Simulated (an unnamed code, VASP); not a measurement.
**One calculation of SiW2, two programs**

```
Si W
1.0
     3.69542    0.00000    0.00000
     0.00000    3.69542    0.00000
     0.00000    0.00000    6.75327
Si W
2 4
Direct
  0.00000 0.50000 0.71435
  0.50000 0.00000 0.28565
  0.00000 0.00000 0.00000
  0.50000 0.50000 0.00000
  0.00000 0.50000 0.34025
  0.50000 0.00000 0.65975
```

Change from the starting cell: species swapped into the GdSe2 type (P4/nmm, No. 129).

Alike in both runs: task relaxation of cell and atoms; functional PBE; k mesh 10 × 10 × 6; occupations gaussian, width 0.1 eV; no spin polarisation.

```csv
,VASP,unnamed code
version,VASP 6.6.1,unnamed code
potentials or method,"VASP PAW PBE potentials, release 64 (Si, W_sv)","scalar-relativistic, plane waves, PAW"
plane-wave cutoff (eV),600,420
valence electrons in the cell,64,64
```

```tsv
	VASP	unnamed code	unnamed code less VASP
gap on the k mesh at the Fermi level, each at its own relaxed structure (eV)	none	none	-
relaxed volume (Å³/atom)	15.37	15.35	-0.021
relaxed length of the cell vector where the two differ most in proportion (Å)	3.694	3.691	-0.0026
```

A gap of «none» marks a metal or a gap that the smearing closes.

Neither program's run includes spin-orbit coupling.

Cost of the runs:

- unnamed code: 47 s of wall time on 1 thread of an Intel Xeon 6975P-C (Granite Rapids), started by `dft run input.yaml --threads 1 --pin off --max-ram 2560MiB --backend cpu --events-out ev --progress --plain --runs-dir out`.

Each time is that of a single run on a host shared with other jobs, which can slow it. The unnamed code's time covers its whole relaxation, of 5 steps. The unnamed code was a development build.
